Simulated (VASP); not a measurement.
# GaP (gw) (Imm2) in VASP: notebook

The runs below take GaP (gw) through single point, with PBEsol.

All numbers are computed with VASP 6.6.1; they aren't measurements. Logs are shortened: lines on timing, memory, paths and dates and some standing lists are left out, and cuts for length are marked.

### Step 1. The cell of the first run

The structure is orthorhombic, space group Imm2 (No. 44). Conventional cell: a = 3.826 Å, b = 3.884 Å, c = 5.493 Å, α = 90.00°, β = 90.00°, γ = 90.00°. Within 3.1 Å of Ga (site symmetry mm2) lie 4 P at 2.36 to 2.37 Å. P (site symmetry mm2) has 4 Ga at 2.36 to 2.37 Å within 3.1 Å.

### Step 2. Single point, PBEsol

Contents of INCAR:

```
SYSTEM = GaP
PREC     = Accurate       ! precision mode
ENCUT    = 500            ! plane-wave cutoff, eV
EDIFF    = 1E-6           ! SCF threshold, eV
ISMEAR   = 0              ! smearing method
SIGMA    = 0.01           ! smearing width, eV
LREAL    = .FALSE.        ! projectors in reciprocal space
LASPH    = .TRUE.         ! aspherical terms in the spheres
NELM     = 120            ! most SCF steps
ALGO     = Normal         ! electronic algorithm
ISIF     = 2              ! what is computed and relaxed
LWAVE    = .FALSE.        ! write WAVECAR
LCHARG   = .FALSE.        ! write CHGCAR
GGA      = PS             ! functional
NBANDS   = 16             ! bands
GGA_COMPAT= .FALSE.
```

Contents of KPOINTS:

```
Automatic mesh
0
G
  4 4 4
  0 0 0
```

Contents of POSCAR:

```
GaP
1.0
   -0.0205754207      2.7260560950      2.7466315157
    2.7260560950     -0.0205754207      2.7466315157
    2.7054806743      2.7054806743      0.0000000000
Ga P
1 1
Direct
   -0.0010095041     -0.0010095041      0.0010095041
    0.2510095041      0.2510095041      0.2489904959
```

Potentials or basis: VASP PAW PBE potentials, release 64 (Ga_d, P).

Started as:

```
$ cat potpaw_PBE.64/Ga_d/POTCAR potpaw_PBE.64/P/POTCAR > POTCAR
$ mpirun -np 1 vasp_std > vasp.out
```

OUTCAR:

```text
SYSTEM = GaP
   PREC = Accurate
   ENCUT = 500
   EDIFF = 1E-6
   ISMEAR = 0
   LREAL = .FALSE.
   LASPH = .TRUE.
   NELM = 120
   ISIF = 2
   GGA = PS

 ion  position               nearest neighbor table
   1  0.999  0.999  0.001-   2 2.36   2 2.36   2 2.37   2 2.37
   2  0.251  0.251  0.249-   1 2.36   1 2.36   1 2.37   1 2.37

  LATTYP: Found a body centered orthorhombic cell.
 ALAT       =     3.8261274623
 B/A-ratio  =     1.0152101775
 C/A-ratio  =     1.4357240017

  Lattice vectors:

 A1 = (   0.0205754207,  -2.7260560950,  -2.7466315157)
 A2 = (  -0.0205754207,   2.7260560950,  -2.7466315157)
 A3 = (   2.7260560950,  -0.0205754207,   2.7466315157)

Analysis of symmetry for initial positions (statically):
=====================================================================
 Subroutine PRICEL returns:
 Original cell was already a primitive cell.

 Routine SETGRP: Setting up the symmetry group for a
 body centered orthorhombic supercell.

 Subroutine GETGRP returns: Found  4 space group operations
 (whereof  4 operations were pure point group operations)
 out of a pool of  8 trial point group operations.

The static configuration has the point symmetry C_2v.

Analysis of symmetry for dynamics (positions and initial velocities):
=====================================================================
 Subroutine PRICEL returns:
 Original cell was already a primitive cell.

 Routine SETGRP: Setting up the symmetry group for a
 body centered orthorhombic supercell.

 Subroutine GETGRP returns: Found  4 space group operations
 (whereof  4 operations were pure point group operations)
 out of a pool of  8 trial point group operations.

The dynamic configuration has the point symmetry C_2v.

 Subroutine INISYM returns: Found  4 space group operations
 (whereof  4 operations are pure point group operations),
 and found     1 'primitive' translations

----------------------------------------------------------------------------------------

                                     Primitive cell

  volume of cell :      40.8202

  direct lattice vectors                    reciprocal lattice vectors
    -0.020575421  2.726056095  2.746631516    -0.182041165  0.182041165  0.182041165
     2.726056095 -0.020575421  2.746631516     0.182041165 -0.182041165  0.182041165
     2.705480674  2.705480674  0.000000000     0.184810043  0.184810043 -0.182041165

  length of vectors
     3.869856569  3.869856569  3.826127462     0.315304546  0.315304546  0.318509795

  position of ions in fractional coordinates (direct lattice)
     0.998990496  0.998990496  0.001009504
     0.251009504  0.251009504  0.248990496

  ion indices of the primitive-cell ions
   primitive index   ion index
                 1           1
                 2           2

----------------------------------------------------------------------------------------

 KPOINTS: Automatic mesh

Automatic generation of k-mesh.
 Grid dimensions read from file:
 generate k-points for:    4    4    4

 Generating k-lattice:

  Cartesian coordinates                     Fractional coordinates (reciprocal lattice)
    -0.045510291  0.045510291  0.045510291     0.250000000  0.000000000  0.000000000
     0.045510291 -0.045510291  0.045510291     0.000000000  0.250000000  0.000000000
     0.046202511  0.046202511 -0.045510291     0.000000000  0.000000000  0.250000000

  Length of vectors
     0.078826137  0.078826137  0.079627449

  Shift w.r.t. Gamma in fractional coordinates (k-lattice)
     0.000000000  0.000000000  0.000000000

 Subroutine IBZKPT returns following result:
 ===========================================

 Found     18 irreducible k-points:

 Following reciprocal coordinates:
            Coordinates               Weight
  0.000000  0.000000  0.000000      1.000000
  0.250000  0.000000  0.000000      4.000000
  0.500000  0.000000  0.000000      2.000000
  0.250000  0.250000  0.000000      2.000000
  0.500000  0.250000  0.000000      4.000000
 -0.250000  0.250000  0.000000      2.000000
[... 10 lines left out ...]
  0.250000  0.250000  0.500000      2.000000
 -0.250000  0.250000  0.500000      2.000000
   k-points           NKPTS =     18   k-points in BZ     NKDIM =     18   number of bands    NBANDS=     16
   number of dos      NEDOS =    301   number of ions     NIONS =      2
   total plane-waves  NPLWV =  21952
   dimension x,y,z NGX =    28 NGY =   28 NGZ =   28
   dimension x,y,z NGXF=    56 NGYF=   56 NGZF=   56
   ions per type =               1   1
   NGX,Y,Z   is equivalent  to a cutoff of  12.03, 12.03, 12.17 a.u.
   NGXF,Y,Z  is equivalent  to a cutoff of  24.06, 24.06, 24.33 a.u.
 SYSTEM =  GaP
   PREC   = accura    normal or accurate (medium, high low for compatibility)
   ISTART =      0    job   : 0-new  1-cont  2-samecut
   ICHARG =      2    charge: 1-file 2-atom 10-const
   ISPIN  =      1    spin polarized calculation?
   LNONCOLLINEAR =      F non collinear calculations
   LSORBIT =      F    spin-orbit coupling
   LASPH  =      T    aspherical Exc in radial PAW
   ENCUT  =  500.0 eV  36.75 Ry    6.06 a.u.   7.06  7.06  6.98*2*pi/ulx,y,z
   NELM   =    120;   NELMIN=  2; NELMDL= -5     # of ELM steps
   EDIFF  = 0.1E-05   stopping-criterion for ELM
   LREAL  =      F    real-space projection
   EDIFFG = 0.1E-04   stopping-criterion for IOM
   NSW    =      0    number of steps for IOM
   IBRION =     -1    ionic relax: 0-MD 1-quasi-New 2-CG
   NFREE  =      0    steps in history (QN), initial steepest desc. (CG)
   ISIF   =      2    stress and relaxation
   ISYM   =      2    0-nonsym 1-usesym 2-fastsym
   POTIM  = 0.5000    time-step for ionic-motion
   TEBEG  =    0.0;   TEEND  =   0.0 temperature during run
   PSTRESS=    0.0 pullay stress
   NELECT =      18.0000    total number of electrons
   NUPDOWN=      -1.0000    fix difference up-down
   EMIN   =  10.00;   EMAX   =-10.00  energy-range for DOS
   EFERMI =   0.00;   METHOD = LEGACY
   ISMEAR =     0;   SIGMA  =   0.01  broadening in eV -4-tet -1-fermi 0-gaus
   EFERMI_NEDOS =   21; number of points for ismear=-14 and -15
   IALGO  =     38    algorithm
   IMIX   =      4    mixing-type and parameters
     AMIX     =   0.40;   BMIX     =  1.00
     AMIX_MAG =   1.60;   BMIX_MAG =  1.00
  volume/ion in A,a.u.               =      20.41       137.73
  Fermi-wavevector in a.u.,A,eV,Ry     =   1.246065  2.354721 21.125456  1.552677
  Thomas-Fermi vector in A             =   2.380259
   LORBIT       =      0    0 simple, 1 ext, 2 COOP (PROOUT), +10 PAW based schemes
   GGA     = PS    functional components
   LHFCALC =     F    Hartree Fock is set to
   AEXX    =    0.0000 exact exchange contribution
   IVDW    =     0    specifies the selected vdW correction
   LEPSILON=     F    determine dielectric tensor
   LRPA    =     F    only Hartree local field effects (RPA)
 non-spin polarized calculation
 Gauss-broadening in eV      SIGMA  =   0.01
  energy-cutoff  :      500.00
  volume of cell :       40.82
 maximum number of plane-waves:      1048
   NGX = 15   NGY = 15   NGZ = 13

 number of electron      18.0000013 magnetization

 Free energy of the ion-electron system (eV)
  ---------------------------------------------------
  ext. energy  EPLUGINS =         0.00000000
  ---------------------------------------------------
  free energy    TOTEN  =        -9.76906989 eV

  energy without entropy =       -9.76906989  energy(sigma->0) =       -9.76906989

 E-fermi :   4.7180     XC(G=0):  -9.9646

 val. band max:        4.6065918524   @ k =   0.0000   0.0000   0.0000
 cond. band min:       5.9955353790   @ k =   0.0000   0.0000   0.5000
 fundamental gap:      1.3889435266
 Fermi energy:         4.7180230388

 k-point     1 :       0.0000    0.0000    0.0000
  band No.  band energies     occupation
      1     -10.0457      2.00000
      2     -10.0436      2.00000
      3     -10.0430      2.00000
      4      -9.9480      2.00000
      5      -9.9470      2.00000
      6      -7.9385      2.00000
[... 8 lines left out ...]
     15      14.1960      0.00000
     16      14.3377      0.00000

 k-point     2 :       0.2500    0.0000    0.0000
  band No.  band energies     occupation
      1     -10.0843      2.00000
      2     -10.0307      2.00000
      3     -10.0296      2.00000
      4      -9.9467      2.00000
      5      -9.9459      2.00000
      6      -7.1751      2.00000
[... 8 lines left out ...]
     15      13.5155      0.00000
     16      14.2263      0.00000

 k-point     3 :       0.5000    0.0000    0.0000
  band No.  band energies     occupation
      1     -10.1195      2.00000
      2     -10.0210      2.00000
      3     -10.0200      2.00000
      4      -9.9409      2.00000
      5      -9.9403      2.00000
      6      -5.9029      2.00000
[... 8 lines left out ...]
     15      16.0528      0.00000
     16      16.1934      0.00000

 k-point     4 :       0.2500    0.2500    0.0000
  band No.  band energies     occupation
      1     -10.1091      2.00000
      2     -10.0134      2.00000
      3     -10.0115      2.00000
      4      -9.9624      2.00000
      5      -9.9377      2.00000
      6      -6.9128      2.00000
[... 8 lines left out ...]
     15      15.2798      0.00000
     16      16.9221      0.00000
[... 210 lines left out ...]
 k-point    16 :       0.5000   -0.0000    0.5000
  band No.  band energies     occupation
      1     -10.1570      2.00000
      2      -9.9836      2.00000
      3      -9.9806      2.00000
      4      -9.9801      2.00000
      5      -9.9255      2.00000
      6      -4.9505      2.00000
[... 8 lines left out ...]
     15      16.8926      0.00000
     16      17.4267      0.00000

 k-point    17 :       0.2500    0.2500    0.5000
  band No.  band energies     occupation
      1     -10.1183      2.00000
      2     -10.0167      2.00000
      3     -10.0095      2.00000
      4      -9.9508      2.00000
      5      -9.9435      2.00000
      6      -6.0216      2.00000
[... 8 lines left out ...]
     15      15.7016      0.00000
     16      17.8326      0.00000

 k-point    18 :      -0.2500    0.2500    0.5000
  band No.  band energies     occupation
      1     -10.1377      2.00000
      2     -10.0070      2.00000
      3      -9.9859      2.00000
      4      -9.9637      2.00000
      5      -9.9377      2.00000
      6      -4.8595      2.00000
[... 8 lines left out ...]
     15      16.4161      0.00000
     16      18.2894      0.00000

------------------------ aborting loop because EDIFF is reached ----------------------------------------

  FORCE on cell =-STRESS in cart. coord.  units (eV):
  Direction    XX          YY          ZZ          XY          YZ          ZX
  --------------------------------------------------------------------------------------
  -------------------------------------------------------------------------------------
  Total       -0.1809717     -0.1809717     -0.3305102      0.2517743      0.0000000      0.0000000
  in kB       -7.1030705     -7.1030705    -12.9723962      9.8820423      0.0000000      0.0000000
  external PRESSURE =      -9.0595124 kB  Pullay stress =       0.0000000 kB

 VOLUME and BASIS-vectors are now :
 -----------------------------------------------------------------------------
  energy-cutoff  :      500.00
  volume of cell :       40.82
      direct lattice vectors                 reciprocal lattice vectors
    -0.020575421  2.726056095  2.746631516    -0.182041165  0.182041165  0.182041165
     2.726056095 -0.020575421  2.746631516     0.182041165 -0.182041165  0.182041165
     2.705480674  2.705480674  0.000000000     0.184810043  0.184810043 -0.182041165

 POSITION                                       TOTAL-FORCE (eV/Angst)
 -----------------------------------------------------------------------------------
      2.70548      2.70548      5.48772         0.000000      0.000000      0.006745
      1.35274      1.35274      1.37886        -0.000000     -0.000000     -0.006745
 -----------------------------------------------------------------------------------
    total drift:                               -0.000000     -0.000000      0.000043

  FREE ENERGIE OF THE ION-ELECTRON SYSTEM (eV)
  ---------------------------------------------------
  free  energy   TOTEN  =        -9.7690698857 eV

  energy  without entropy=       -9.7690698857  energy(sigma->0) =       -9.76906989
```

It took 7.6 s on 1 thread of AMD EPYC 7R13 (Zen 3), shared host; peak memory 0.12 GiB.

What came out:

* Free energy: -9.7691 eV
* Pressure: -0.9 GPa
* Largest force: 0.007 eV/Å
* Band gap on the k mesh: 1.39 eV, indirect (least direct gap 1.59 eV)

Forces in eV/Å, atoms in the order of the input:
```
Ga   0.000  0.000  0.007
P    0.000  0.000 -0.007
```

Caveat: the k points lie up to 0.50 Å⁻¹ apart; the PAW data sets were made with another functional, which shifts forces and pressure a little.

[end of part 1 of 2]
